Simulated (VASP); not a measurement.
# CdI2 (P-3m1) in VASP: relaxation of cell and atoms with PBE+D3(BJ)

Aim: the relaxation of cell and atoms of CdI2 with PBE+D3(BJ).

Everything below comes from runs of VASP 6.6.1. Logs are shortened: lines on timing, memory, paths and dates and some standing lists are left out, and cuts for length are marked.

## 1. The cell of the first run

It takes space group P-3m1 (No. 164, trigonal). The conventional cell has a = 4.286 Å, b = 4.286 Å, c = 29.107 Å, α = 90.00°, β = 90.00°, γ = 120.00°. Cd (site symmetry -3m) has 6 I at 3.01 Å within 4.0 Å. Cd (site symmetry 3m) has 6 I at 3.01 to 3.02 Å within 4.0 Å. Cd (site symmetry -3m) has 6 I at 3.01 Å within 4.0 Å. Within 4.0 Å of I (site symmetry 3m) lie 3 Cd at 3.01 Å. I (site symmetry 3m) has 3 Cd at 3.01 Å within 4.0 Å. I (site symmetry 3m) has 3 Cd at 3.02 Å within 4.0 Å. I (site symmetry 3m) has 3 Cd at 3.01 Å within 4.0 Å.

## 2. Relaxation of cell and atoms, PBE+D3(BJ)

INCAR reads:

```
PREC = Accurate
ENCUT = 500
EDIFF = 1E-7
ISMEAR = 0
SIGMA = 0.02
LREAL = False
LASPH = True
NELM = 120
ALGO = Normal
ISIF = 3
LWAVE = False
LCHARG = False
GGA = PE
IVDW = 12
IBRION = 2
NSW = 100
EDIFFG = -0.005
GGA_COMPAT = False
NELMIN = 4
```

KPOINTS reads:

```
regular mesh
0
Gamma
  6 6 1
```

POSCAR reads:

```
CdI2
1.0
    4.2862280072      0.0000000000      0.0000000000
   -2.1431140036      3.7119823406      0.0000000000
    0.0000000000      0.0000000000     29.1069907800
Cd I
4 8
Direct
    0.0000000000      0.0000000000      0.0000000000
    0.6666666700      0.3333333300      0.7499465900
    0.3333333300      0.6666666700      0.2500534100
    0.0000000000      0.0000000000      0.5000000000
    0.0000000000      0.0000000000      0.3091694100
    0.6666666700      0.3333333300      0.4410975400
    0.0000000000      0.0000000000      0.6908305900
    0.3333333300      0.6666666700      0.5589024600
    0.3333333300      0.6666666700      0.8091336400
    0.6666666700      0.3333333300      0.9411025400
    0.6666666700      0.3333333300      0.1908663600
    0.3333333300      0.6666666700      0.0588974600
```

Potentials or basis: VASP PAW PBE potentials, release 64 (Cd, I).

Run with:

```sh
cat potpaw_PBE.64/Cd/POTCAR potpaw_PBE.64/I/POTCAR > POTCAR
mpirun -np 1 vasp_std > vasp.out
```

OUTCAR:

```text
PREC = Accurate
   ENCUT = 500
   EDIFF = 1E-7
   ISMEAR = 0
   LREAL = False
   LASPH = True
   NELM = 120
   ISIF = 3
   GGA = PE
   IVDW = 12
   IBRION = 2
   NSW = 100
   EDIFFG = -0.005
   NELMIN = 4
 IVDW          = 12

 ion  position               nearest neighbor table
   1  0.000  0.000  0.000-  10 3.01  12 3.01  12 3.01  10 3.01  10 3.01  12 3.01
   2  0.667  0.333  0.750-   7 3.01   7 3.01   7 3.01   9 3.02   9 3.02   9 3.02
   3  0.333  0.667  0.250-   5 3.01   5 3.01   5 3.01  11 3.02  11 3.02  11 3.02
   4  0.000  0.000  0.500-   6 3.01   8 3.01   8 3.01   6 3.01   6 3.01   8 3.01
   5  0.000  0.000  0.309-   3 3.01   3 3.01   3 3.01
   6  0.667  0.333  0.441-   4 3.01   4 3.01   4 3.01
   7  0.000  0.000  0.691-   2 3.01   2 3.01   2 3.01
   8  0.333  0.667  0.559-   4 3.01   4 3.01   4 3.01
   9  0.333  0.667  0.809-   2 3.02   2 3.02   2 3.02
  10  0.667  0.333  0.941-   1 3.01   1 3.01   1 3.01
  11  0.667  0.333  0.191-   3 3.02   3 3.02   3 3.02
  12  0.333  0.667  0.059-   1 3.01   1 3.01   1 3.01

  LATTYP: Found a hexagonal cell.
 ALAT       =     4.2862280072
 C/A-ratio  =     6.7908171780

  Lattice vectors:

 A1 = (   4.2862280072,   0.0000000000,   0.0000000000)
 A2 = (  -2.1431140036,   3.7119823406,   0.0000000000)
 A3 = (   0.0000000000,   0.0000000000,  29.1069907800)

Analysis of symmetry for initial positions (statically):
=====================================================================
 Subroutine PRICEL returns:
 Original cell was already a primitive cell.

 Routine SETGRP: Setting up the symmetry group for a
 hexagonal supercell.

 Subroutine GETGRP returns: Found 12 space group operations
 (whereof 12 operations were pure point group operations)
 out of a pool of 24 trial point group operations.

The static configuration has the point symmetry D_3d.

Analysis of symmetry for dynamics (positions and initial velocities):
=====================================================================
 Subroutine PRICEL returns:
 Original cell was already a primitive cell.

 Routine SETGRP: Setting up the symmetry group for a
 hexagonal supercell.

 Subroutine GETGRP returns: Found 12 space group operations
 (whereof 12 operations were pure point group operations)
 out of a pool of 24 trial point group operations.

The dynamic configuration has the point symmetry D_3d.

 Subroutine INISYM returns: Found 12 space group operations
 (whereof 12 operations are pure point group operations),
 and found     1 'primitive' translations

----------------------------------------------------------------------------------------

                                     Primitive cell

  volume of cell :     463.1039

  direct lattice vectors                    reciprocal lattice vectors
     4.286228007  0.000000000  0.000000000     0.233305367  0.134698917  0.000000000
    -2.143114004  3.711982341  0.000000000     0.000000000  0.269397833  0.000000000
     0.000000000  0.000000000 29.106990780     0.000000000  0.000000000  0.034356008

  length of vectors
     4.286228007  4.286228007 29.106990780     0.269397833  0.269397833  0.034356008

  position of ions in fractional coordinates (direct lattice)
     0.000000000  0.000000000  0.000000000
     0.666666670  0.333333330  0.749946590
     0.333333330  0.666666670  0.250053410
     0.000000000  0.000000000  0.500000000
     0.000000000  0.000000000  0.309169410
     0.666666670  0.333333330  0.441097540
     0.000000000  0.000000000  0.690830590
     0.333333330  0.666666670  0.558902460
     0.333333330  0.666666670  0.809133640
     0.666666670  0.333333330  0.941102540
     0.666666670  0.333333330  0.190866360
     0.333333330  0.666666670  0.058897460

  ion indices of the primitive-cell ions
   primitive index   ion index
                 1           1
                 2           2
                 3           3
                 4           4
                 5           5
                 6           6
                 7           7
                 8           8
                 9           9
                10          10
                11          11
                12          12

----------------------------------------------------------------------------------------

 KPOINTS: regular mesh

Automatic generation of k-mesh.
 Grid dimensions read from file:
 generate k-points for:    6    6    1

 Generating k-lattice:

  Cartesian coordinates                     Fractional coordinates (reciprocal lattice)
     0.038884228  0.022449819  0.000000000     0.166666667 -0.000000000  0.000000000
     0.000000000  0.044899639  0.000000000     0.000000000  0.166666667  0.000000000
     0.000000000  0.000000000  0.034356008     0.000000000  0.000000000  1.000000000

  Length of vectors
     0.044899639  0.044899639  0.034356008

  Shift w.r.t. Gamma in fractional coordinates (k-lattice)
     0.000000000  0.000000000  0.000000000

 Subroutine IBZKPT returns following result:
 ===========================================

 Found      7 irreducible k-points:

 Following reciprocal coordinates:
            Coordinates               Weight
  0.000000  0.000000  0.000000      1.000000
  0.166667  0.000000  0.000000      6.000000
  0.333333  0.000000  0.000000      6.000000
  0.500000  0.000000  0.000000      3.000000
  0.166667  0.166667  0.000000      6.000000
  0.333333  0.166667  0.000000     12.000000
  0.333333  0.333333  0.000000      2.000000
   k-points           NKPTS =      7   k-points in BZ     NKDIM =      7   number of bands    NBANDS=     62
   number of dos      NEDOS =    301   number of ions     NIONS =     12
   total plane-waves  NPLWV = 221184
   dimension x,y,z NGX =    32 NGY =   32 NGZ =  216
   dimension x,y,z NGXF=    64 NGYF=   64 NGZF=  432
   ions per type =               4   8
   NGX,Y,Z   is equivalent  to a cutoff of  12.41, 12.41, 12.34 a.u.
   NGXF,Y,Z  is equivalent  to a cutoff of  24.82, 24.82, 24.67 a.u.
 SYSTEM =  unknown system
   PREC   = accura    normal or accurate (medium, high low for compatibility)
   ISTART =      0    job   : 0-new  1-cont  2-samecut
   ICHARG =      2    charge: 1-file 2-atom 10-const
   ISPIN  =      1    spin polarized calculation?
   LNONCOLLINEAR =      F non collinear calculations
   LSORBIT =      F    spin-orbit coupling
   LASPH  =      T    aspherical Exc in radial PAW
   ENCUT  =  500.0 eV  36.75 Ry    6.06 a.u.   7.81  7.81 53.07*2*pi/ulx,y,z
   NELM   =    120;   NELMIN=  4; NELMDL= -5     # of ELM steps
   EDIFF  = 0.1E-06   stopping-criterion for ELM
   LREAL  =      F    real-space projection
   EDIFFG = -.5E-02   stopping-criterion for IOM
   NSW    =    100    number of steps for IOM
   IBRION =      2    ionic relax: 0-MD 1-quasi-New 2-CG
   NFREE  =      1    steps in history (QN), initial steepest desc. (CG)
   ISIF   =      3    stress and relaxation
   ISYM   =      2    0-nonsym 1-usesym 2-fastsym
   POTIM  = 0.5000    time-step for ionic-motion
   TEBEG  =    0.0;   TEEND  =   0.0 temperature during run
   PSTRESS=    0.0 pullay stress
   NELECT =     104.0000    total number of electrons
   NUPDOWN=      -1.0000    fix difference up-down
   EMIN   =  10.00;   EMAX   =-10.00  energy-range for DOS
   EFERMI =   0.00;   METHOD = LEGACY
   ISMEAR =     0;   SIGMA  =   0.02  broadening in eV -4-tet -1-fermi 0-gaus
   EFERMI_NEDOS =   21; number of points for ismear=-14 and -15
   IALGO  =     38    algorithm
   IMIX   =      4    mixing-type and parameters
     AMIX     =   0.40;   BMIX     =  1.00
     AMIX_MAG =   1.60;   BMIX_MAG =  1.00
  volume/ion in A,a.u.               =      38.59       260.43
  Fermi-wavevector in a.u.,A,eV,Ry     =   0.995084  1.880436 13.472385  0.990192
  Thomas-Fermi vector in A             =   2.127080
   LORBIT       =      0    0 simple, 1 ext, 2 COOP (PROOUT), +10 PAW based schemes
   GGA     = PE    functional components
   LHFCALC =     F    Hartree Fock is set to
   AEXX    =    0.0000 exact exchange contribution
   IVDW    =    12    specifies the selected vdW correction
   LEPSILON=     F    determine dielectric tensor
   LRPA    =     F    only Hartree local field effects (RPA)
 conjugate gradient relaxation of ions
 non-spin polarized calculation
 Gauss-broadening in eV      SIGMA  =   0.02
  energy-cutoff  :      500.00
  volume of cell :      463.10
 maximum number of plane-waves:     11789
 NGX is ok and might be reduce to    32

--------------------------------------- Ionic step        1  -------------------------------------------

 number of electron     103.9999985 magnetization

 Free energy of the ion-electron system (eV)
  ---------------------------------------------------
  ext. energy  EPLUGINS =         0.00000000
  ---------------------------------------------------
  free energy    TOTEN  =       -22.13951599 eV

  energy without entropy =      -22.13951599  energy(sigma->0) =      -22.13951599

------------------------ aborting loop because EDIFF is reached ----------------------------------------

 Edisp (eV)   -3.68698

 E8    (eV) :    -1.6539

  FORCE on cell =-STRESS in cart. coord.  units (eV):
  Direction    XX          YY          ZZ          XY          YZ          ZX
  --------------------------------------------------------------------------------------
  -------------------------------------------------------------------------------------
  Total      -1.54623    -1.54623    -1.52146    -0.00000     0.00000     0.00000
  in kB      -5.34941    -5.34941    -5.26371    -0.00000     0.00000     0.00000
  external pressure =       -5.32 kB  Pullay stress =        0.00 kB
[... 127 lines left out ...]
  FREE ENERGIE OF THE ION-ELECTRON SYSTEM (eV)
  ---------------------------------------------------
  free  energy   TOTEN  =       -25.8459533483 eV

  energy  without entropy=      -25.8459533483  energy(sigma->0) =      -25.84595335

[... ionic steps 4 to 18 ...]

--------------------------------------- Ionic step       19  -------------------------------------------

 number of electron     103.9999992 magnetization

------------------------ aborting loop because EDIFF is reached ----------------------------------------

 Edisp (eV)   -4.00461

 E8    (eV) :    -1.7955
[... 89 lines left out ...]
  energy  without entropy=      -25.9460696447  energy(sigma->0) =      -25.94606964

--------------------------------------- Ionic step       21  -------------------------------------------

 number of electron     103.9999992 magnetization

 Free energy of the ion-electron system (eV)
  ---------------------------------------------------
  ext. energy  EPLUGINS =         0.00000000
  ---------------------------------------------------
  free energy    TOTEN  =       -21.94240671 eV

  energy without entropy =      -21.94240671  energy(sigma->0) =      -21.94240671

 E-fermi :   2.1936     XC(G=0):  -8.6029

 val. band max:        2.0674228528   @ k =   0.1667   0.0000   0.0000
 cond. band min:       4.2646990447   @ k =   0.5000   0.0000   0.0000
 fundamental gap:      2.1972761919
 Fermi energy:         2.1936317790

 k-point     1 :       0.0000    0.0000    0.0000
  band No.  band energies     occupation
      1     -10.0529      2.00000
      2      -9.9763      2.00000
      3      -9.9754      2.00000
      4      -9.8500      2.00000
      5      -9.5966      2.00000
      6      -9.4444      2.00000
[... 487 lines left out ...]
  FREE ENERGIE OF THE ION-ELECTRON SYSTEM (eV)
  ---------------------------------------------------
  free  energy   TOTEN  =       -25.9460796730 eV

  energy  without entropy=      -25.9460796730  energy(sigma->0) =      -25.94607967

 reached required accuracy - stopping structural energy minimisation
```

It took 64 min on 1 thread of Oxide Virtual Turin-like, shared host; peak memory 0.61 GiB.

What came out:

```yaml
Free_energy: -25.9461 eV
Relaxed_volume: 35.55 Å³/atom
Relaxed_cell: a = 4.248 Å, b = 4.248 Å, c = 27.294 Å, α = 90.00°, β = 90.00°, γ = 120.00°
Space_group_after_relaxing_to_0.1_Å: P-3m1 (No. 164)
Energy_gained_by_relaxing: 10.0 meV/atom
Ionic_steps: 21
Pressure_after_relaxing: 0.0 GPa
Largest_force_after_relaxing: 0.004 eV/Å
Band_gap_on_the_k_mesh: 2.20 eV (least direct gap 2.33 eV)
Dispersion_energy_per_atom: -0.334 eV
```

Forces on the atoms (eV/Å):
```
Cd   0.000  0.000  0.000
Cd   0.000  0.000  0.001
Cd   0.000  0.000 -0.001
Cd   0.000  0.000  0.000
I    0.000  0.000 -0.002
I    0.000  0.000  0.000
I    0.000  0.000  0.002
I    0.000  0.000  0.000
I    0.000  0.000 -0.004
I    0.000  0.000  0.000
I    0.000  0.000  0.004
I    0.000  0.000  0.000
```

Step by step:
| step | energy change (eV) | largest force (eV/Å) | pressure (GPa) | volume (Å³) |
| --- | --- | --- | --- | --- |
| 1 | 0.0000 | 0.0924 | -0.53 | 463.10 |
| 2 | -0.0187 | 0.1770 | -0.03 | 454.57 |
| 3 | -0.0195 | 0.1982 | 0.10 | 452.56 |
| 4 | -0.0338 | 0.1703 | 0.09 | 450.08 |
| 5 | -0.0664 | 0.1058 | 0.06 | 442.71 |
| 6 | -0.0805 | 0.0915 | 0.08 | 428.19 |
| 7 | -0.0841 | 0.0370 | 0.07 | 432.90 |
| 8 | -0.1041 | 0.0480 | -0.05 | 431.10 |
| 9 | -0.1163 | 0.0805 | -0.22 | 428.00 |
| 10 | -0.1141 | 0.0531 | 0.34 | 420.96 |
| 11 | -0.1189 | 0.0323 | 0.01 | 425.00 |
| 12 | -0.1192 | 0.0219 | 0.00 | 425.44 |
| 13 | -0.1194 | 0.0103 | -0.01 | 425.93 |
| 14 | -0.1194 | 0.0116 | -0.01 | 426.16 |
| 15 | -0.1195 | 0.0068 | 0.03 | 425.87 |
| 16 | -0.1195 | 0.0041 | 0.02 | 425.93 |
| 17 | -0.1195 | 0.0039 | 0.01 | 426.21 |
| 18 | -0.1196 | 0.0062 | 0.01 | 426.47 |
| 19 | -0.1196 | 0.0064 | 0.00 | 426.52 |
| 20 | -0.1196 | 0.0062 | 0.00 | 426.50 |
| 21 | -0.1196 | 0.0036 | 0.00 | 426.61 |

Final structure:
```yaml
crystal:
  lattice:
    - [4.24828, 0.00000, 0.00000]
    - [-2.12414, 3.67912, 0.00000]
    - [0.00000, 0.00000, 27.29428]
  atoms:
    - { symbol: Cd, position: [0.00000, 0.00000, 0.00000] }
    - { symbol: Cd, position: [0.66667, 0.33333, 0.74996] }
    - { symbol: Cd, position: [0.33333, 0.66667, 0.25004] }
    - { symbol: Cd, position: [0.00000, 0.00000, 0.50000] }
    - { symbol: I, position: [0.00000, 0.00000, 0.31347] }
    - { symbol: I, position: [0.66667, 0.33333, 0.43657] }
    - { symbol: I, position: [0.00000, 0.00000, 0.68653] }
    - { symbol: I, position: [0.33333, 0.66667, 0.56343] }
    - { symbol: I, position: [0.33333, 0.66667, 0.81344] }
    - { symbol: I, position: [0.66667, 0.33333, 0.93657] }
    - { symbol: I, position: [0.66667, 0.33333, 0.18656] }
    - { symbol: I, position: [0.33333, 0.66667, 0.06343] }
```

Caveat: spin-orbit coupling is left out, which moves the levels of the heavy elements. A k mesh can miss the band edges.
